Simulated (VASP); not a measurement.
Input of a VASP 6.6.1 run:

File INCAR:

```
SYSTEM = WSeS
PREC = Accurate
ENCUT = 400
EDIFF = 1E-6
ISMEAR = 0
SIGMA = 0.04
LREAL = .False.
LASPH = .True.
NELM = 120
ALGO = Normal
ISIF = 2
LWAVE = .False.
LCHARG = .True.
LDIPOL = .True.
IDIPOL = 3
DIPOL = 0.5 0.5 0.620
GGA = PS
IVDW = 12
LELF = .True.
LVHAR = .True.
LVACPOTAV = .True.
NBANDS = 20
GGA_COMPAT = .False.
NELMDL = -8
```

KPOINTS

```
regular mesh
0
Gamma
  12 12 1
  0 0 0
```

File POSCAR:

```
WSeS
1.0
    3.1236330269      0.0000000000      0.0000000000
   -1.5618165135      2.7051455534      0.0000000000
    0.0000000000      0.0000000000     24.5400000000
S W Se
1 1 1
Direct
    0.0000000000      0.0000000000      0.5544007069
    0.3333333333      0.6666666667      0.6178154532
    0.0000000000      0.0000000000      0.6885481561
```

Potentials or basis: VASP PAW PBE potentials, release 64 (S, W_sv, Se).

Launch:

```console
$ cat potpaw_PBE.64/S/POTCAR potpaw_PBE.64/W_sv/POTCAR potpaw_PBE.64/Se/POTCAR > POTCAR
$ mpirun -np 1 vasp_std > vasp.out
```

**Question.** Predict the band gap on the k mesh.

**Answer.** 1.70 eV, indirect (least direct gap 2.22 eV).

**Question.** Estimate the largest force.

**Answer.** 0.138 eV/Å.

Forces in eV/Å, atoms in the order of the input:
```
S    0.000  0.000 -0.138
W    0.000  0.000  0.059
Se   0.000  0.000  0.079
```

Caveat: the PAW data sets were made with another functional, which shifts forces and pressure a little; spin-orbit coupling is left out, which moves the levels of the heavy elements.

Run time: the PBEsol+D3(BJ) single point behind this (3 atoms in its input) took 89 s of wall time on one MPI rank of Intel Xeon Platinum 8488C (Sapphire Rapids). The host was shared with other jobs, which can slow a run.
